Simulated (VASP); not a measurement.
# Ta2O5 (I4/mmm) in VASP: a series of runs

Runs on Ta2O5. Level: LDA. Tasks: single point.

Everything below comes from runs of VASP 6.6.1. Logs are shortened: lines on timing, memory, paths and dates and some standing lists are left out, and cuts for length are marked.

### 1 The cell of the first run

Symmetry: I4/mmm, No. 139, tetragonal system. The conventional cell has a = 4.962 Å, b = 4.962 Å, c = 9.695 Å, α = 90.00°, β = 90.00°, γ = 90.00°. Ta (site symmetry 4mm) has 5 O at 1.83 to 1.90 Å within 2.4 Å. Within 2.5 Å of O (site symmetry 4/mmm) lie 2 Ta at 1.90 Å. Within 2.5 Å of O (site symmetry 2/m) lie 2 Ta at 1.83 Å and 4 O at 2.48 Å.

### 2 Single point, LDA

The input, INCAR:

```
ALGO = Normal
EDIFF = 1E-6
ENCUT = 600
GGA_COMPAT = False
ISIF = 2
ISMEAR = 0
LASPH = True
LCHARG = False
LREAL = False
LWAVE = False
NBANDS = 35
NELM = 120
PREC = Accurate
SIGMA = 0.05
```

The input, KPOINTS:

```
k-points
0
Gamma
  8 8 8
```

The input, POSCAR:

```
Ta2O5
1.0
   -2.4810000000      2.4810000000      4.8474000000
    2.4810000000     -2.4810000000      4.8474000000
    2.4810000000      2.4810000000     -4.8474000000
Ta O
2 5
Direct
    0.1963721092      0.1963721092      0.0000000000
    0.8036278908      0.8036278908      0.0000000000
    0.0000000000      0.0000000000      0.0000000000
    0.5000000000      0.0000000000      0.0000000000
    0.0000000000      0.5000000000      0.0000000000
    0.0000000000      0.0000000000      0.5000000000
    0.5000000000      0.5000000000      0.5000000000
```

Potentials or basis: VASP PAW LDA potentials, release 64 (Ta_pv, O).

On the command line:

```bash
$ cat potpaw_LDA.64/Ta_pv/POTCAR potpaw_LDA.64/O/POTCAR > POTCAR
$ mpirun -np 1 vasp_std > vasp.out
```

OUTCAR:

```text
EDIFF = 1E-6
   ENCUT = 600
   ISIF = 2
   ISMEAR = 0
   LASPH = True
   LREAL = False
   NELM = 120
   PREC = Accurate

 ion  position               nearest neighbor table
   1  0.196  0.196  0.000-   4 1.83   5 1.83   7 1.83   6 1.83   3 1.90
   2  0.804  0.804  0.000-   4 1.83   5 1.83   6 1.83   7 1.83   3 1.90
   3  0.000  0.000  0.000-   1 1.90   2 1.90
   4  0.500  0.000  0.000-   1 1.83   2 1.83
   5  0.000  0.500  0.000-   1 1.83   2 1.83
   6  0.000  0.000  0.500-   1 1.83   2 1.83
   7  0.500  0.500  0.500-   2 1.83   1 1.83

  LATTYP: Found a body centered tetragonal cell.
 ALAT       =     4.9620000000
 C/A-ratio  =     1.9538089480

  Lattice vectors:

 A1 = (  -2.4810000000,   2.4810000000,   4.8474000000)
 A2 = (   2.4810000000,  -2.4810000000,   4.8474000000)
 A3 = (   2.4810000000,   2.4810000000,  -4.8474000000)

Analysis of symmetry for initial positions (statically):
=====================================================================
 Subroutine PRICEL returns:
 Original cell was already a primitive cell.

 Routine SETGRP: Setting up the symmetry group for a
 body centered tetragonal supercell.

 Subroutine GETGRP returns: Found 16 space group operations
 (whereof 16 operations were pure point group operations)
 out of a pool of 16 trial point group operations.

The static configuration has the point symmetry D_4h.

Analysis of symmetry for dynamics (positions and initial velocities):
=====================================================================
 Subroutine PRICEL returns:
 Original cell was already a primitive cell.

 Routine SETGRP: Setting up the symmetry group for a
 body centered tetragonal supercell.

 Subroutine GETGRP returns: Found 16 space group operations
 (whereof 16 operations were pure point group operations)
 out of a pool of 16 trial point group operations.

The dynamic configuration has the point symmetry D_4h.

 Subroutine INISYM returns: Found 16 space group operations
 (whereof 16 operations are pure point group operations),
 and found     1 'primitive' translations

----------------------------------------------------------------------------------------

                                     Primitive cell

  volume of cell :     119.3500

  direct lattice vectors                    reciprocal lattice vectors
    -2.481000000  2.481000000  4.847400000     0.000000000  0.201531640  0.103148079
     2.481000000 -2.481000000  4.847400000     0.201531640  0.000000000  0.103148079
     2.481000000  2.481000000 -4.847400000     0.201531640  0.201531640  0.000000000

  length of vectors
     5.983979342  5.983979342  5.983979342     0.226394630  0.226394630  0.285008779

  position of ions in fractional coordinates (direct lattice)
     0.196372109  0.196372109  0.000000000
     0.803627891  0.803627891  0.000000000
     0.000000000  0.000000000  0.000000000
     0.500000000  1.000000000  0.000000000
     1.000000000  0.500000000  0.000000000
     0.000000000  0.000000000  0.500000000
     0.500000000  0.500000000  0.500000000

  ion indices of the primitive-cell ions
   primitive index   ion index
                 1           1
                 2           2
                 3           3
                 4           4
                 5           5
                 6           6
                 7           7

----------------------------------------------------------------------------------------

 KPOINTS: k-points

Automatic generation of k-mesh.
 Grid dimensions read from file:
 generate k-points for:    8    8    8

 Generating k-lattice:

  Cartesian coordinates                     Fractional coordinates (reciprocal lattice)
     0.000000000  0.025191455  0.012893510     0.125000000 -0.000000000  0.000000000
     0.025191455  0.000000000  0.012893510    -0.000000000  0.125000000  0.000000000
     0.025191455  0.025191455  0.000000000     0.000000000  0.000000000  0.125000000

  Length of vectors
     0.028299329  0.028299329  0.035626097

  Shift w.r.t. Gamma in fractional coordinates (k-lattice)
     0.000000000  0.000000000  0.000000000

 Subroutine IBZKPT returns following result:
 ===========================================

 Found     59 irreducible k-points:

 Following reciprocal coordinates:
            Coordinates               Weight
  0.000000  0.000000  0.000000      1.000000
  0.125000 -0.000000  0.000000      8.000000
  0.250000 -0.000000  0.000000      8.000000
  0.375000  0.000000  0.000000      8.000000
  0.500000 -0.000000  0.000000      4.000000
  0.125000  0.125000  0.000000      8.000000
[... 16 lines left out ...]
  0.250000  0.125000  0.125000     16.000000
  0.375000  0.125000  0.125000      8.000000
 [... further k-points ...]
   k-points           NKPTS =     59   k-points in BZ     NKDIM =     59   number of bands    NBANDS=     35
   number of dos      NEDOS =    301   number of ions     NIONS =      7
   total plane-waves  NPLWV = 110592
   dimension x,y,z NGX =    48 NGY =   48 NGZ =   48
   dimension x,y,z NGXF=    96 NGYF=   96 NGZF=   96
   ions per type =               2   5
   NGX,Y,Z   is equivalent  to a cutoff of  13.34, 13.34, 13.34 a.u.
   NGXF,Y,Z  is equivalent  to a cutoff of  26.67, 26.67, 26.67 a.u.
 SYSTEM =  unknown system
   PREC   = accura    normal or accurate (medium, high low for compatibility)
   ISTART =      0    job   : 0-new  1-cont  2-samecut
   ICHARG =      2    charge: 1-file 2-atom 10-const
   ISPIN  =      1    spin polarized calculation?
   LNONCOLLINEAR =      F non collinear calculations
   LSORBIT =      F    spin-orbit coupling
   LASPH  =      T    aspherical Exc in radial PAW
   ENCUT  =  600.0 eV  44.10 Ry    6.64 a.u.  11.95 11.95 11.95*2*pi/ulx,y,z
   NELM   =    120;   NELMIN=  2; NELMDL= -5     # of ELM steps
   EDIFF  = 0.1E-05   stopping-criterion for ELM
   LREAL  =      F    real-space projection
   EDIFFG = 0.1E-04   stopping-criterion for IOM
   NSW    =      0    number of steps for IOM
   IBRION =     -1    ionic relax: 0-MD 1-quasi-New 2-CG
   NFREE  =      0    steps in history (QN), initial steepest desc. (CG)
   ISIF   =      2    stress and relaxation
   ISYM   =      2    0-nonsym 1-usesym 2-fastsym
   POTIM  = 0.5000    time-step for ionic-motion
   TEBEG  =    0.0;   TEEND  =   0.0 temperature during run
   PSTRESS=    0.0 pullay stress
   NELECT =      52.0000    total number of electrons
   NUPDOWN=      -1.0000    fix difference up-down
   EMIN   =  10.00;   EMAX   =-10.00  energy-range for DOS
   EFERMI =   0.00;   METHOD = LEGACY
   ISMEAR =     0;   SIGMA  =   0.05  broadening in eV -4-tet -1-fermi 0-gaus
   EFERMI_NEDOS =   21; number of points for ismear=-14 and -15
   IALGO  =     38    algorithm
   IMIX   =      4    mixing-type and parameters
     AMIX     =   0.40;   BMIX     =  1.00
     AMIX_MAG =   1.60;   BMIX_MAG =  1.00
  volume/ion in A,a.u.               =      17.05       115.06
  Fermi-wavevector in a.u.,A,eV,Ry     =   1.241086  2.345312 20.956973  1.540294
  Thomas-Fermi vector in A             =   2.375499
   LORBIT       =      0    0 simple, 1 ext, 2 COOP (PROOUT), +10 PAW based schemes
   GGA     = CA    functional components
   LHFCALC =     F    Hartree Fock is set to
   AEXX    =    0.0000 exact exchange contribution
   IVDW    =     0    specifies the selected vdW correction
   LEPSILON=     F    determine dielectric tensor
   LRPA    =     F    only Hartree local field effects (RPA)
 non-spin polarized calculation
 Gauss-broadening in eV      SIGMA  =   0.05
  energy-cutoff  :      600.00
  volume of cell :      119.35
 maximum number of plane-waves:      4012
   NGX = 23   NGY = 23   NGZ = 23

 number of electron      51.9999992 magnetization

 Free energy of the ion-electron system (eV)
  ---------------------------------------------------
  ext. energy  EPLUGINS =         0.00000000
  ---------------------------------------------------
  free energy    TOTEN  =       -71.79225604 eV

  energy without entropy =      -71.79225604  energy(sigma->0) =      -71.79225604

 E-fermi :   0.6646     XC(G=0):  -8.9821

 val. band max:        0.3441503227   @ k =   0.0000   0.0000   0.0000
 cond. band min:       1.9753195365   @ k =   0.0000   0.0000   0.0000
 fundamental gap:      1.6311692138
 Fermi energy:         0.6646280659

 k-point     1 :       0.0000    0.0000    0.0000
  band No.  band energies     occupation
      1     -34.3547      2.00000
      2     -34.3547      2.00000
      3     -34.2582      2.00000
      4     -34.1455      2.00000
      5     -34.1350      2.00000
      6     -34.1350      2.00000
[... 27 lines left out ...]
     34       7.9558      0.00000
     35       8.0048      0.00000

 k-point     2 :       0.1250   -0.0000    0.0000
  band No.  band energies     occupation
      1     -34.3490      2.00000
      2     -34.3465      2.00000
      3     -34.2602      2.00000
      4     -34.1467      2.00000
      5     -34.1436      2.00000
      6     -34.1388      2.00000
[... 27 lines left out ...]
     34       7.7224      0.00000
     35       7.9595      0.00000

 k-point     3 :       0.2500   -0.0000    0.0000
  band No.  band energies     occupation
      1     -34.3332      2.00000
      2     -34.3232      2.00000
      3     -34.2650      2.00000
      4     -34.1679      2.00000
      5     -34.1620      2.00000
      6     -34.1373      2.00000
[... 27 lines left out ...]
     34       7.2218      0.00000
     35       7.3899      0.00000

 k-point     4 :       0.3750    0.0000    0.0000
  band No.  band energies     occupation
      1     -34.3123      2.00000
      2     -34.2881      2.00000
      3     -34.2708      2.00000
      4     -34.2040      2.00000
      5     -34.1834      2.00000
      6     -34.1337      2.00000
[... 27 lines left out ...]
     34       6.6096      0.00000
     35       6.9236      0.00000

 k-point     5 :       0.5000   -0.0000    0.0000
  band No.  band energies     occupation
      1     -34.2998      2.00000
      2     -34.2750      2.00000
      3     -34.2479      2.00000
      4     -34.2446      2.00000
      5     -34.1943      2.00000
      6     -34.1322      2.00000
[... 638 lines left out ...]
 k-point    22 :       0.1250    0.1250    0.1250
  band No.  band energies     occupation
      1     -34.3626      2.00000
      2     -34.2900      2.00000
      3     -34.2560      2.00000
      4     -34.2140      2.00000
      5     -34.1387      2.00000
      6     -34.1288      2.00000
[... 27 lines left out ...]
     34       7.3068      0.00000
     35       7.4931      0.00000

 k-point    23 :       0.2500    0.1250    0.1250
  band No.  band energies     occupation
      1     -34.3586      2.00000
      2     -34.3148      2.00000
      3     -34.2453      2.00000
      4     -34.2019      2.00000
      5     -34.1416      2.00000
      6     -34.1291      2.00000
[... 27 lines left out ...]
     34       7.0632      0.00000
     35       7.2165      0.00000

 k-point    24 :       0.3750    0.1250    0.1250
  band No.  band energies     occupation
      1     -34.3426      2.00000
      2     -34.3393      2.00000
      3     -34.2472      2.00000
      4     -34.1822      2.00000
      5     -34.1512      2.00000
      6     -34.1292      2.00000
[... 27 lines left out ...]
     34       6.7229      0.00000
     35       7.0967      0.00000

 [... further k-points ...]

------------------------ aborting loop because EDIFF is reached ----------------------------------------

  FORCE on cell =-STRESS in cart. coord.  units (eV):
  Direction    XX          YY          ZZ          XY          YZ          ZX
  --------------------------------------------------------------------------------------
  -------------------------------------------------------------------------------------
  Total       22.8360732     22.8360732      2.4178102      0.0000000     -0.0000000      0.0000000
  in kB      306.5558655    306.5558655     32.4571517      0.0000000     -0.0000000      0.0000000
  external PRESSURE =     215.1896276 kB  Pullay stress =       0.0000000 kB

 VOLUME and BASIS-vectors are now :
 -----------------------------------------------------------------------------
  energy-cutoff  :      600.00
  volume of cell :      119.35
      direct lattice vectors                 reciprocal lattice vectors
    -2.481000000  2.481000000  4.847400000     0.000000000  0.201531640  0.103148079
     2.481000000 -2.481000000  4.847400000     0.201531640  0.000000000  0.103148079
     2.481000000  2.481000000 -4.847400000     0.201531640  0.201531640  0.000000000

 POSITION                                       TOTAL-FORCE (eV/Angst)
 -----------------------------------------------------------------------------------
      0.00000      0.00000      1.90379        -0.000000     -0.000000     -4.398263
      0.00000      0.00000      7.79101        -0.000000     -0.000000      4.398263
      0.00000      0.00000      0.00000         0.000000      0.000000     -0.000000
     -1.24050      1.24050      2.42370         0.000000      0.000000     -0.000000
      1.24050     -1.24050      2.42370         0.000000      0.000000     -0.000000
      1.24050      1.24050     -2.42370         0.000000      0.000000     -0.000000
      1.24050      1.24050      2.42370         0.000000      0.000000     -0.000000
 -----------------------------------------------------------------------------------
    total drift:                                0.000000      0.000000     -0.000000

  FREE ENERGIE OF THE ION-ELECTRON SYSTEM (eV)
  ---------------------------------------------------
  free  energy   TOTEN  =       -71.7922560404 eV

  energy  without entropy=      -71.7922560404  energy(sigma->0) =      -71.79225604
```

Wall time 12 min (1 thread of Oxide Virtual Turin-like, shared host); peak memory 0.38 GiB.

What came out:

| Quantity | Value |
| --- | --- |
| Free energy | -71.7923 eV |
| Pressure | 21.5 GPa |
| Largest force | 4.398 eV/Å |
| Band gap on the k mesh | 1.63 eV |

Forces in eV/Å, atoms in the order of the input:
```
Ta   0.000  0.000 -4.398
Ta   0.000  0.000  4.398
O    0.000  0.000  0.000
O    0.000  0.000  0.000
O    0.000  0.000  0.000
O    0.000  0.000  0.000
O    0.000  0.000  0.000
```

Caveat: the stress differs along the axes, from 3 to 31 GPa; spin-orbit coupling is left out, which moves the levels of the heavy elements; forces of over 1 eV/Å act on the atoms, so gaps and moduli don't describe the material at rest. A k mesh can miss the band edges.

(Continued in part 2 of 2.)
